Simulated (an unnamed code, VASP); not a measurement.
**Two plane-wave programs on C**

Contents of INCAR:

```
SYSTEM = C
ALGO = Normal
EDIFF = 1E-8
ENCUT = 1000
GGA_COMPAT = .FALSE.
ISIF = 2
ISMEAR = -1
LASPH = .TRUE.
LCHARG = .FALSE.
LEFG = .TRUE.
LREAL = .FALSE.
LWAVE = .FALSE.
NBANDS = 11
NELM = 120
PREC = Accurate
SIGMA = 0.03
```

File KPOINTS:

```
k-points
0
G
  16 16 16
  0 0 0
```

The input POSCAR:

```
C
1.0
    0.0000000000      1.7655660000      1.7834000000
    1.7655660000      0.0000000000      1.7834000000
    1.7655660000      1.7655660000      0.0000000000
C
2
Direct
    0.5000000000      0.5000000000      0.5000000000
    0.7500000000      0.7500000000      0.7500000000
```

Input for the unnamed code:

```yaml
crystal:
  lattice:
    - [0.0, 1.765566, 1.7834]
    - [1.765566, 0.0, 1.7834]
    - [1.765566, 1.765566, 0.0]
  atoms:
    - { symbol: C, position: [0.5, 0.5, 0.5] }
    - { symbol: C, position: [0.75, 0.75, 0.75] }
kpoints:
  mp_grid: { grid: [16, 16, 16] }
scf:
  occupations: { method: fermi_dirac, width: 0.03 }
hamiltonian:
  xc: lda
  pseudopotentials: { kind: paw }
output:
  forces: true
  stress: true
  eigenvalues: true
  efg: { contact_densities: true }
```

Change from the starting cell: equal xx and yy strain of -1 %, PAW files.

Alike in both runs: task electric field gradients; functional LDA; k mesh 16 × 16 × 16; occupations fermi-dirac, width 0.03 eV; no spin polarisation.

```csv
,VASP,unnamed code
version,VASP 6.6.1,unnamed code
potentials or method,"VASP PAW LDA potentials, release 64 (C_h)","PAW with the unnamed code's default frozen-core files, scalar-relativistic"
plane-wave cutoff (eV),1000,420
valence electrons in the cell,8,8
```

The unnamed code gave:

* gap on the k mesh at the Fermi level (eV): 4.02
* size of Vzz on the site where it differs most (V/Å²): 0.5

Problem. Estimate VASP's values.

Solution. gap on the k mesh at the Fermi level (eV): 4.02; size of Vzz on the site where it differs most (V/Å²): 0.4.

LDA's correlation is that of Perdew and Zunger in VASP and of Perdew and Wang (1992) in the unnamed code.

How long it took:

|  | unnamed code | VASP |
| --- | --- | --- |
| wall time | 1.4 s | not given |
| run on | 1 thread | 1 core |
| processor | Intel Xeon 6975P-C (Granite Rapids) | Intel Xeon 6975P-C (Granite Rapids) |
| launch command | `dft run input.yaml --threads 1 --pin off --max-ram 3072MiB --backend cpu --events-out ev --progress --plain --runs-dir out` | `mpirun -np 1 vasp_std > vasp.out` |

Each run was timed once on a host shared with other jobs, which can slow it. A run may also have computed things that aren't shown. The unnamed code was a development build. These times show the scale of the cost.
